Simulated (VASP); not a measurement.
# ZrC (Fm-3m) in VASP: notebook

ZrC is run at these levels: PBE; tasks: single point, relaxation of cell and atoms.

All numbers are computed with VASP 6.6.1; they aren't measurements. Logs are shortened: lines on timing, memory, paths and dates and some standing lists are left out, and cuts for length are marked.

**1. The cell of the first run**

It takes space group Fm-3m (No. 225, cubic). The conventional cell has a = 4.709 Å, b = 4.709 Å, c = 4.709 Å, α = 90.00°, β = 90.00°, γ = 90.00°. Zr (site symmetry m-3m) has 6 C at 2.35 Å within 3.1 Å. C (site symmetry m-3m) has 6 Zr at 2.35 Å within 3.1 Å.

**2. Single point, PBE**

Contents of INCAR:

```
ALGO = Normal ; EDIFF = 1E-6
ENCUT = 600 ; GGA = PE
GGA_COMPAT = F ; ISIF = 2
ISMEAR = 0 ; LASPH = T
LCHARG = F ; LREAL = F
LWAVE = F ; NBANDS = 15
NELM = 120 ; PREC = Accurate
SIGMA = 0.1
```

Contents of KPOINTS:

```
k-points
0
Gamma
  10 10 10
```

Contents of POSCAR:

```
ZrC
1.0
    0.0000000000      2.3544296243      2.3544296243
    2.3544296243      0.0000000000      2.3544296243
    2.3544296243      2.3544296243      0.0000000000
Zr C
1 1
Direct
    0.5000000000      0.5000000000      0.5000000000
    0.0000000000      0.0000000000      0.0000000000
```

Potentials or basis: VASP PAW PBE potentials, release 64 (Zr_sv, C).

Command:

```bash
cat potpaw_PBE.64/Zr_sv/POTCAR potpaw_PBE.64/C/POTCAR > POTCAR
mpirun -np 1 vasp_std > vasp.out
```

OUTCAR:

```text
EDIFF = 1E-6
   ENCUT = 600
   GGA = PE
   ISIF = 2
   ISMEAR = 0
   LASPH = T
   LREAL = F
   NELM = 120
   PREC = Accurate

 ion  position               nearest neighbor table
   1  0.500  0.500  0.500-   2 2.35   2 2.35   2 2.35   2 2.35   2 2.35   2 2.35
   2  0.000  0.000  0.000-   1 2.35   1 2.35   1 2.35   1 2.35   1 2.35   1 2.35

  LATTYP: Found a face centered cubic cell.
 ALAT       =     4.7088592486

  Lattice vectors:

 A1 = (   0.0000000000,   2.3544296243,   2.3544296243)
 A2 = (   2.3544296243,   0.0000000000,   2.3544296243)
 A3 = (   2.3544296243,   2.3544296243,   0.0000000000)

Analysis of symmetry for initial positions (statically):
=====================================================================
 Subroutine PRICEL returns:
 Original cell was already a primitive cell.

 Routine SETGRP: Setting up the symmetry group for a
 face centered cubic supercell.

 Subroutine GETGRP returns: Found 48 space group operations
 (whereof 48 operations were pure point group operations)
 out of a pool of 48 trial point group operations.

The static configuration has the point symmetry O_h .

Analysis of symmetry for dynamics (positions and initial velocities):
=====================================================================
 Subroutine PRICEL returns:
 Original cell was already a primitive cell.

 Routine SETGRP: Setting up the symmetry group for a
 face centered cubic supercell.

 Subroutine GETGRP returns: Found 48 space group operations
 (whereof 48 operations were pure point group operations)
 out of a pool of 48 trial point group operations.

The dynamic configuration has the point symmetry O_h .

 Subroutine INISYM returns: Found 48 space group operations
 (whereof 48 operations are pure point group operations),
 and found     1 'primitive' translations

----------------------------------------------------------------------------------------

                                     Primitive cell

  volume of cell :      26.1028

  direct lattice vectors                    reciprocal lattice vectors
     0.000000000  2.354429624  2.354429624    -0.212365660  0.212365660  0.212365660
     2.354429624  0.000000000  2.354429624     0.212365660 -0.212365660  0.212365660
     2.354429624  2.354429624  0.000000000     0.212365660  0.212365660 -0.212365660

  length of vectors
     3.329666306  3.329666306  3.329666306     0.367828112  0.367828112  0.367828112

  position of ions in fractional coordinates (direct lattice)
     0.500000000  0.500000000  0.500000000
     0.000000000  0.000000000  0.000000000

  ion indices of the primitive-cell ions
   primitive index   ion index
                 1           1
                 2           2

----------------------------------------------------------------------------------------

 KPOINTS: k-points

Automatic generation of k-mesh.
 Grid dimensions read from file:
 generate k-points for:   10   10   10

 Generating k-lattice:

  Cartesian coordinates                     Fractional coordinates (reciprocal lattice)
    -0.021236566  0.021236566  0.021236566     0.100000000  0.000000000  0.000000000
     0.021236566 -0.021236566  0.021236566     0.000000000  0.100000000  0.000000000
     0.021236566  0.021236566 -0.021236566     0.000000000  0.000000000  0.100000000

  Length of vectors
     0.036782811  0.036782811  0.036782811

  Shift w.r.t. Gamma in fractional coordinates (k-lattice)
     0.000000000  0.000000000  0.000000000

 Subroutine IBZKPT returns following result:
 ===========================================

 Found     47 irreducible k-points:

 Following reciprocal coordinates:
            Coordinates               Weight
  0.000000  0.000000  0.000000      1.000000
  0.100000  0.000000  0.000000      8.000000
  0.200000  0.000000  0.000000      8.000000
  0.300000  0.000000  0.000000      8.000000
  0.400000  0.000000  0.000000      8.000000
  0.500000  0.000000  0.000000      4.000000
[... 16 lines left out ...]
  0.300000  0.300000  0.000000      6.000000
  0.400000  0.300000  0.000000     24.000000
 [... further k-points ...]
   k-points           NKPTS =     47   k-points in BZ     NKDIM =     47   number of bands    NBANDS=     15
   number of dos      NEDOS =    301   number of ions     NIONS =      2
   total plane-waves  NPLWV =  21952
   dimension x,y,z NGX =    28 NGY =   28 NGZ =   28
   dimension x,y,z NGXF=    56 NGYF=   56 NGZF=   56
   ions per type =               1   1
   NGX,Y,Z   is equivalent  to a cutoff of  13.98, 13.98, 13.98 a.u.
   NGXF,Y,Z  is equivalent  to a cutoff of  27.96, 27.96, 27.96 a.u.
 SYSTEM =  unknown system
   PREC   = accura    normal or accurate (medium, high low for compatibility)
   ISTART =      0    job   : 0-new  1-cont  2-samecut
   ICHARG =      2    charge: 1-file 2-atom 10-const
   ISPIN  =      1    spin polarized calculation?
   LNONCOLLINEAR =      F non collinear calculations
   LSORBIT =      F    spin-orbit coupling
   LASPH  =      T    aspherical Exc in radial PAW
   ENCUT  =  600.0 eV  44.10 Ry    6.64 a.u.   6.65  6.65  6.65*2*pi/ulx,y,z
   NELM   =    120;   NELMIN=  2; NELMDL= -5     # of ELM steps
   EDIFF  = 0.1E-05   stopping-criterion for ELM
   LREAL  =      F    real-space projection
   EDIFFG = 0.1E-04   stopping-criterion for IOM
   NSW    =      0    number of steps for IOM
   IBRION =     -1    ionic relax: 0-MD 1-quasi-New 2-CG
   NFREE  =      0    steps in history (QN), initial steepest desc. (CG)
   ISIF   =      2    stress and relaxation
   ISYM   =      2    0-nonsym 1-usesym 2-fastsym
   POTIM  = 0.5000    time-step for ionic-motion
   TEBEG  =    0.0;   TEEND  =   0.0 temperature during run
   PSTRESS=    0.0 pullay stress
   NELECT =      16.0000    total number of electrons
   NUPDOWN=      -1.0000    fix difference up-down
   EMIN   =  10.00;   EMAX   =-10.00  energy-range for DOS
   EFERMI =   0.00;   METHOD = LEGACY
   ISMEAR =     0;   SIGMA  =   0.10  broadening in eV -4-tet -1-fermi 0-gaus
   EFERMI_NEDOS =   21; number of points for ismear=-14 and -15
   IALGO  =     38    algorithm
   IMIX   =      4    mixing-type and parameters
     AMIX     =   0.40;   BMIX     =  1.00
     AMIX_MAG =   1.60;   BMIX_MAG =  1.00
  volume/ion in A,a.u.               =      13.05        88.08
  Fermi-wavevector in a.u.,A,eV,Ry     =   1.390654  2.627955 26.312562  1.933919
  Thomas-Fermi vector in A             =   2.514568
   LORBIT       =      0    0 simple, 1 ext, 2 COOP (PROOUT), +10 PAW based schemes
   GGA     = PE    functional components
   LHFCALC =     F    Hartree Fock is set to
   AEXX    =    0.0000 exact exchange contribution
   IVDW    =     0    specifies the selected vdW correction
   LEPSILON=     F    determine dielectric tensor
   LRPA    =     F    only Hartree local field effects (RPA)
 non-spin polarized calculation
 Gauss-broadening in eV      SIGMA  =   0.10
  energy-cutoff  :      600.00
  volume of cell :       26.10
 maximum number of plane-waves:       893
   NGX = 13   NGY = 13   NGZ = 13

 number of electron      16.0000000 magnetization

 Free energy of the ion-electron system (eV)
  ---------------------------------------------------
  ext. energy  EPLUGINS =         0.00000000
  ---------------------------------------------------
  free energy    TOTEN  =       -19.46128777 eV

  energy without entropy =      -19.45991283  energy(sigma->0) =      -19.46060030

 E-fermi :   9.5603     XC(G=0): -12.1067

 val. band max:        9.4800636835   @ k =   0.1000   0.0000   0.0000
 cond. band min:       9.6040527595   @ k =   0.5000   0.5000   0.0000
 fundamental gap:      0.1239890760
 Fermi energy:         9.5602529101

 k-point     1 :       0.0000    0.0000    0.0000
  band No.  band energies     occupation
      1     -38.5753      2.00000
      2     -16.2896      2.00000
      3     -16.2896      2.00000
      4     -16.2896      2.00000
      5      -1.7372      2.00000
      6      10.4839      0.00000
      7      10.4839      0.00000
      8      10.4839      0.00000
      9      10.6430      0.00000
     10      10.6430      0.00000
     11      10.6430      0.00000
     12      12.3476      0.00000
     13      12.3476      0.00000
     14      16.7970      0.00000
     15      20.0052      0.00000

 k-point     2 :       0.1000    0.0000    0.0000
  band No.  band energies     occupation
      1     -38.5659      2.00000
      2     -16.3753      2.00000
      3     -16.2971      2.00000
      4     -16.2971      2.00000
      5      -1.5141      2.00000
      6       9.1868      2.00000
      7       9.4801      1.74323
      8       9.4801      1.74323
      9      11.0125      0.00000
     10      11.0125      0.00000
     11      11.4470      0.00000
     12      13.4476      0.00000
     13      13.4476      0.00000
     14      17.2691      0.00000
     15      20.6081      0.00000

 k-point     3 :       0.2000    0.0000    0.0000
  band No.  band energies     occupation
      1     -38.5413      2.00000
      2     -16.5933      2.00000
      3     -16.3167      2.00000
      4     -16.3167      2.00000
      5      -0.9002      2.00000
      6       7.6001      2.00000
      7       8.2973      2.00000
      8       8.2973      2.00000
      9      11.6599      0.00000
     10      11.6599      0.00000
     11      12.0135      0.00000
     12      15.3125      0.00000
     13      15.3125      0.00000
     14      18.2316      0.00000
     15      21.9952      0.00000
[... 343 lines left out ...]
 k-point    23 :       0.3000    0.3000    0.0000
  band No.  band energies     occupation
      1     -38.4894      2.00000
      2     -16.7862      2.00000
      3     -16.4723      2.00000
      4     -16.4723      2.00000
      5      -0.3732      2.00000
      6       6.2075      2.00000
      7       8.5637      2.00000
      8       9.2244      2.00000
      9       9.2244      2.00000
     10      13.3361      0.00000
     11      14.7145      0.00000
     12      14.7145      0.00000
     13      16.6060      0.00000
     14      21.2618      0.00000
     15      24.2007      0.00000

 k-point    24 :       0.4000    0.3000    0.0000
  band No.  band energies     occupation
      1     -38.4697      2.00000
      2     -16.8874      2.00000
      3     -16.5268      2.00000
      4     -16.5011      2.00000
      5      -0.2499      2.00000
      6       6.3748      2.00000
      7       7.8630      2.00000
      8       8.9210      2.00000
      9       9.7494      0.00749
     10      14.0719      0.00000
     11      15.0201      0.00000
     12      15.1351      0.00000
     13      17.2753      0.00000
     14      21.1483      0.00000
     15      22.4919      0.00000

 [... further k-points ...]

------------------------ aborting loop because EDIFF is reached ----------------------------------------

  FORCE on cell =-STRESS in cart. coord.  units (eV):
  Direction    XX          YY          ZZ          XY          YZ          ZX
  --------------------------------------------------------------------------------------
  -------------------------------------------------------------------------------------
  Total        0.0232868      0.0232868      0.0232868     -0.0000000     -0.0000000      0.0000000
  in kB        1.4293336      1.4293336      1.4293336     -0.0000000     -0.0000000      0.0000000
  external PRESSURE =       1.4293336 kB  Pullay stress =       0.0000000 kB

 VOLUME and BASIS-vectors are now :
 -----------------------------------------------------------------------------
  energy-cutoff  :      600.00
  volume of cell :       26.10
      direct lattice vectors                 reciprocal lattice vectors
     0.000000000  2.354429624  2.354429624    -0.212365660  0.212365660  0.212365660
     2.354429624  0.000000000  2.354429624     0.212365660 -0.212365660  0.212365660
     2.354429624  2.354429624  0.000000000     0.212365660  0.212365660 -0.212365660

 POSITION                                       TOTAL-FORCE (eV/Angst)
 -----------------------------------------------------------------------------------
      2.35443      2.35443      2.35443         0.000000     -0.000000      0.000000
      0.00000      0.00000      0.00000        -0.000000      0.000000     -0.000000
 -----------------------------------------------------------------------------------
    total drift:                                0.000000      0.000000      0.000000

  FREE ENERGIE OF THE ION-ELECTRON SYSTEM (eV)
  ---------------------------------------------------
  free  energy   TOTEN  =       -19.4612877657 eV

  energy  without entropy=      -19.4599128293  energy(sigma->0) =      -19.46060030
```

It took 20 s on 1 thread of Intel Xeon 8481C, shared host; peak memory 0.17 GiB.

What came out:

```
Free energy            : -19.4613 eV
Pressure               : 0.1 GPa
Band gap on the k mesh : zero (bands 8 and 9 overlap by 1.26 eV)
```

**3. Relaxation of cell and atoms, PBE**

This run uses another cell than the first one, of 13.23 Å³/atom.

Contents of INCAR:

```
SYSTEM = ZrC
  PREC = Accurate
  ENCUT = 600
  EDIFF = 1E-7
  ISMEAR = 0
  SIGMA = 0.1
  LREAL = .FALSE.
  LASPH = .TRUE.
  NELM = 120
  ALGO = Normal
  ISIF = 3
  LWAVE = .FALSE.
  LCHARG = .FALSE.
  GGA = PE
  IBRION = 2
  NSW = 80
  EDIFFG = -0.02
  GGA_COMPAT = .FALSE.
  NELMIN = 4
```

Contents of KPOINTS:

```
Automatic mesh
0
G
  10 10 10
  0 0 0
```

Contents of POSCAR:

```
ZrC
1.0
    0.0000000000      2.3650000000      2.3650000000
    2.3650000000      0.0000000000      2.3650000000
    2.3650000000      2.3650000000      0.0000000000
Zr C
1 1
Direct
    0.5000000000      0.5000000000      0.5000000000
    0.0000000000      0.0000000000      0.0000000000
```

Potentials or basis: VASP PAW PBE potentials, release 64 (Zr_sv, C).

Command:

```bash
cat potpaw_PBE.64/Zr_sv/POTCAR potpaw_PBE.64/C/POTCAR > POTCAR
mpirun -np 1 vasp_std > vasp.out
```

Wall time 48 s (1 thread of Intel Xeon 8481C, shared host); peak memory 0.18 GiB.

The run converged. Its results:

- Free energy: -19.4616 eV
- Relaxed volume: 13.06 Å³/atom
- Relaxed cell: a = 3.330 Å, b = 3.330 Å, c = 3.330 Å, α = 60.00°, β = 60.00°, γ = 60.00°
- Space group after relaxing (to 0.1 Å): Fm-3m (No. 225)
- Energy gained by relaxing: 1.5 meV/atom
- Ionic steps: 3
- Pressure after relaxing: 0.0 GPa
- Band gap on the k mesh: zero (bands 8 and 9 overlap by 1.26 eV)

Step by step:
```csv
step,energy change (eV),largest force (eV/Å),pressure (GPa),volume (Å³)
1,0.0000,0.0000,-2.76,26.46
2,0.0046,0.0000,4.69,25.59
3,-0.0029,0.0000,-0.01,26.12
```

Final structure:
```
Zr C
1.0
     0.00000    2.35497    2.35497
     2.35497    0.00000    2.35497
     2.35497    2.35497    0.00000
Zr C
1 1
Direct
  0.50000 0.50000 0.50000
  0.00000 0.00000 0.00000
```

Levels at points of the mesh, in eV from the Fermi level:
| k point | band 4 | band 5 | band 6 | band 7 | band 8 | band 9 | band 10 | band 11 | band 12 |
| --- | --- | --- | --- | --- | --- | --- | --- | --- | --- |
| (0.00, 0.00, 0.00) | -25.85 | -11.30 | 0.92 | 0.92 | 0.92 | 1.08 | 1.08 | 1.08 | 2.79 |
| (0.50, 0.00, 0.00) | -25.93 | -8.25 | -5.28 | -2.92 | -2.92 | 4.46 | 4.46 | 5.28 | 6.49 |
| (0.50, 0.50, 0.00) | -26.13 | -10.13 | -2.08 | -1.75 | 0.04 | 0.04 | 4.41 | 5.61 | 5.61 |

The gap in the log of VASP goes by the Fermi energy; the results here count the filled bands.